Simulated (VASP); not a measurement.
Write the native input for VASP 6.6.1 that does the following.

| Item | Value |
| --- | --- |
| Task | single point |
| Functional | PBEsol |
| Potentials or basis | VASP PAW PBE potentials, release 64 (Hf_pv, S) |
| Cutoff | 520 eV |
| k mesh | 12 × 12 × 4 |
| Occupations | gaussian, width 0.1 eV |
| Spin | no spin polarisation |
| Dipole correction | no |
| Further INCAR settings | ALGO = Fast; EDIFF = 1e-06; NBANDS = 35 |

The structure of Hf2S lies in POSCAR:

```
Hf2S
1.0
    3.3465310240      0.0000000000      0.0000000000
   -1.6732655120      2.8981808813      0.0000000000
    0.6998541508      0.0000000000     11.6642358468
Hf S
4 2
Direct
    0.6573108223      0.3287368031      0.8984721257
    0.3285740192      0.6712631969      0.3984721257
    0.6714259808      0.3287368031      0.6015278743
    0.3426891777      0.6712631969      0.1015278743
   -0.0027506298     -0.0055012597      0.7500000000
    0.0027506298      0.0055012597      0.2500000000
```

This cell differs from its parent crystal: shear of c along a, cell held: +6.0 %, then relaxed in part.

The input as run:

INCAR

```
PREC = Accurate
ENCUT = 520
EDIFF = 1E-6
ISMEAR = 0
SIGMA = 0.1
LREAL = False
LASPH = True
NELM = 100
ALGO = Fast
ISIF = 2
LWAVE = False
LCHARG = False
GGA = PS
NBANDS = 35
```

KPOINTS

```
Automatic mesh
0
Gamma
  12 12 4
```

Potentials or basis: VASP PAW PBE potentials, release 64 (Hf_pv, S).

The run is started by

```console
$ cat potpaw_PBE.64/Hf_pv/POTCAR potpaw_PBE.64/S/POTCAR > POTCAR
$ mpirun -np 1 vasp_std > vasp.out
```

Results of the run:

The pressure is -0.2 GPa, the largest force is 0.011 eV/Å and the band gap on the k mesh is zero (bands 26 and 27 overlap by 1.08 eV).

Caveat: the cell differs from its parent crystal (shear of c along a, cell held: +6.0 %, then relaxed in part); the PAW data sets were made with another functional, which shifts forces and pressure a little; spin-orbit coupling is left out, which moves the levels of the heavy elements.

It took 19 min on 1 thread of Oxide Virtual Turin-like Processor, on a shared host, peak memory 0.58 GiB.
